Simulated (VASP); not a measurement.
## Cu3SeI: single point with PBEsol

The system is Cu3SeI.

```
Se I Cu
1.0
     5.58943    0.00000    0.00000
     0.00000    5.58943    0.00000
     0.00000    0.00000    5.58943
Se I Cu
1 1 3
Cartesian
  0.0000 0.0000 0.0000
  2.7947 2.7947 2.7947
  2.7947 2.7947 0.0000
  2.7947 0.0000 2.7947
  0.0000 2.7947 2.7947
```

```
Program             : VASP 6.6.1
Task                : single point
Functional          : PBEsol
Potentials or basis : VASP PAW PBE potentials, release 64 (Se, I, Cu)
Cutoff              : 600 eV
k mesh              : 4 × 4 × 4
Occupations         : gaussian, width 0.05 eV
Spin                : no spin polarisation
```

- Pressure: -7.8 GPa
- Band gap on the k mesh: zero (bands 23 and 24 overlap by 0.18 eV)

Levels at points of the mesh, in eV from the Fermi level:
```csv
k point,band 20,band 21,band 22,band 23,band 24,band 25,band 26,band 27
"(0.00, 0.00, 0.00)",-1.37,-0.79,-0.22,-0.22,-0.22,0.21,0.21,5.77
"(0.50, 0.00, 0.00)",-1.42,-1.25,-0.13,-0.13,0.34,1.31,2.48,4.16
"(0.50, 0.50, 0.00)",-1.36,-0.20,-0.15,-0.15,0.05,1.75,3.31,3.31
"(0.50, 0.50, 0.50)",-1.16,-0.87,-0.87,-0.87,2.94,2.94,2.94,3.34
```

Wall time 93 s on 1 thread of Intel Xeon 8481C (shared host), peak memory 0.35 GiB.

Caveat: the cell stands under tension; semilocal functionals underestimate gaps, and a narrow one can read as zero; the PAW data sets were made with another functional, which shifts forces and pressure a little; spin-orbit coupling is left out, which moves the levels of the heavy elements. With open d or f shells a metallic result of PBEsol can be an artefact of self-interaction; +U or a hybrid may open a gap.
